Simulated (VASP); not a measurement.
A run of VASP 6.6.1 is set up as follows.

INCAR

```
SYSTEM = CO2
PREC = Accurate
ENCUT = 1000
EDIFF = 1E-8
ISMEAR = -1
SIGMA = 0.02
LREAL = .FALSE.
LASPH = .TRUE.
NELM = 120
ALGO = Normal
ISIF = 2
LWAVE = .FALSE.
LCHARG = .FALSE.
GGA = PE
LEFG = .TRUE.
NBANDS = 44
GGA_COMPAT = .FALSE.
```

Contents of KPOINTS:

```
regular mesh
0
G
  4 4 4
  0 0 0
```

POSCAR

```
CO2
1.0
    5.6240000000      0.0000000000      0.0000000000
    0.0000000000      5.6240000000      0.0000000000
    0.0000000000      0.0000000000      5.6240000000
C O
4 8
Direct
    0.0000000000      0.0000000000      0.0000000000
    0.5000000000      0.0000000000      0.5000000000
    0.5000000000      0.5000000000      0.0000000000
    0.0000000000      0.5000000000      0.5000000000
    0.1185000000      0.1185000000      0.1185000000
    0.3815000000      0.8815000000      0.6185000000
    0.6185000000      0.3815000000      0.8815000000
    0.8815000000      0.6185000000      0.3815000000
    0.8815000000      0.8815000000      0.8815000000
    0.6185000000      0.1185000000      0.3815000000
    0.3815000000      0.6185000000      0.1185000000
    0.1185000000      0.3815000000      0.6185000000
```

Potentials or basis: VASP PAW PBE potentials, release 64 (C_h, O_h).

Run with:

```bash
$ cat potpaw_PBE.64/C_h/POTCAR potpaw_PBE.64/O_h/POTCAR > POTCAR
$ mpirun -np 1 vasp_std > vasp.out
```

(1) Predict the pressure.

(2) Estimate the largest force.

(3) Predict the band gap on the k mesh.

Results:

(1) 5.5 GPa.

(2) 1.565 eV/Å.

(3) 6.92 eV.

Caveat: the cell stands under pressure; this functional lacks dispersion, which holds the molecules together, so the pressure and a relaxed volume are unreliable; without QUAD_EFG the Cq values of the log hold for a quadrupole moment of 1 mb, not for the nuclei; forces of over 1 eV/Å act on the atoms, so gaps and moduli don't describe the material at rest.

Timing: the VASP run behind this (12 atoms in its input) took 4.6 min on one MPI rank of AMD EPYC 7R43 (Zen 3). The host was shared with other jobs, which can slow a run.
